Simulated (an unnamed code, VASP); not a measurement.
## WSe in VASP and in the unnamed code

Contents of INCAR:

```
ALGO = All ; EDIFF = 1E-6
ENCUT = 500 ; GGA = PE
GGA_COMPAT = F ; ISEARCH = 1
ISIF = 2 ; ISMEAR = 0
KPAR = 4 ; LASPH = T
LCHARG = F ; LDAU = T
LDAUJ = 0 0 ; LDAUL = 2 -1
LDAUPRINT = 1 ; LDAUTYPE = 2
LDAUU = 6.2 0 ; LMAXMIX = 4
LREAL = F ; LWAVE = F
NBANDS = 17 ; NELM = 300
PREC = Accurate ; SIGMA = 0.1
```

The input KPOINTS:

```
k-points
0
Gamma
  12 12 12
```

POSCAR

```
WSe
1.0
    0.0000000000      3.1233880268      3.1233880268
    3.1233880268      0.0000000000      3.1233880268
    3.1233880268      3.1233880268      0.0000000000
W Se
1 1
Direct
    0.0000000000      0.0000000000      0.0000000000
    0.2500000000      0.2500000000      0.2500000000
```

Input for the unnamed code:

```yaml
crystal:
  lattice:
    - [0.0, 3.1233880268, 3.1233880268]
    - [3.1233880268, 0.0, 3.1233880268]
    - [3.1233880268, 3.1233880268, 0.0]
  atoms:
    - { symbol: W, position: [0.0, 0.0, 0.0] }
    - { symbol: Se, position: [0.25, 0.25, 0.25] }
basis:
  ecutwfc: 420
kpoints:
  mp_grid: { grid: [12, 12, 12] }
hamiltonian:
  xc: pbe
  hubbard: { sites: [{ species: W, l: d, u_eff: 6.2 }] }
scf:
  occupations: { method: gaussian, width: 0.1 }
output:
  forces: true
  stress: true
  eigenvalues: true
  write_density: true
  write_potential: true
  elf: true
  volumetric_format: npy
```

Alike in both runs: task single point; functional PBE; k mesh 12 × 12 × 12; occupations gaussian, width 0.1 eV; no spin polarisation; Hubbard terms W d U = 6.2 eV.

|  | VASP | unnamed code |
| --- | --- | --- |
| version | VASP 6.6.1 | unnamed code |
| potentials or method | VASP PAW PBE potentials, release 64 (W_sv, Se) | scalar-relativistic, plane waves, PAW |
| plane-wave cutoff (eV) | 500 | 420 |
| valence electrons in the cell | 20 | 30 |

The unnamed code gave:

| Property | Result |
| --- | --- |
| pressure (GPa) | -3.0 |

Question: Which values does VASP return?

Answer: Pressure (GPa): -4.8.

The programs project onto different local orbitals, so the same U acts differently, and such runs can settle in different states. VASP's potentials hold 20 valence electrons a cell and the unnamed code's 30, so a difference there can come from the potentials and not from the codes.

Spin-orbit coupling is off throughout.

Time and hardware:

|  | VASP | unnamed code |
| --- | --- | --- |
| wall time | not given | 21 s |
| run on | 4 cores (one MPI rank each) | 1 thread |
| processor | Intel Xeon 6975P-C (Granite Rapids) | Intel Xeon Platinum 8259CL (Skylake/Cascade Lake) |
| launch command | `mpirun -np 4 vasp_std > vasp.out` | `dft run input.yaml --threads 1 --pin off --max-ram 2560MiB --backend cpu --events-out ev --progress --plain --runs-dir out` |

Each time is that of a single run on a host shared with other jobs, which can slow it. A run may also have computed things that aren't shown. The unnamed code was a development build. These times show the scale of the cost.
